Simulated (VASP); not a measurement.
A run of VASP 6.6.1:

INCAR

```
SYSTEM = TlAs
PREC = Accurate
ENCUT = 500
EDIFF = 1E-7
ISMEAR = -1
SIGMA = 0.05
LREAL = .False.
LASPH = .True.
NELM = 120
ALGO = Normal
ISIF = 3
LWAVE = .False.
LCHARG = .False.
LDIPOL = .True.
IDIPOL = 3
DIPOL = 0.5 0.5 0.500
GGA = PE
IBRION = 2
NSW = 80
EDIFFG = -0.01
GGA_COMPAT = .False.
NELMIN = 4
NELMDL = -8
```

Contents of KPOINTS:

```
Automatic mesh
0
Gamma
  8 8 1
  0 0 0
```

File POSCAR:

```
TlAs
1.0
    3.9600000000      0.0000000000      0.0000000000
    0.0000000000      3.9600000000      0.0000000000
    0.0000000000      0.0000000000     22.0000000000
Tl As
1 1
Direct
    0.0000000000      0.0000000000      0.5000000000
    0.5000000000      0.5000000000      0.5000000000
```

Potentials or basis: VASP PAW PBE potentials, release 64 (Tl_d, As).

The run is started by

```sh
$ cat potpaw_PBE.64/Tl_d/POTCAR potpaw_PBE.64/As/POTCAR > POTCAR
$ mpirun -np 1 vasp_std > vasp.out
```

Hardware: 1 thread of Intel Xeon 8481C, with other jobs on the host.

Question: How long does it take, and how much memory?

Answer: Run time: 2.5 min on 1 thread of Intel Xeon 8481C, on a shared host, peak memory 0.44 GiB. Counts: scf iterations 46, k points 15, ion steps 3.
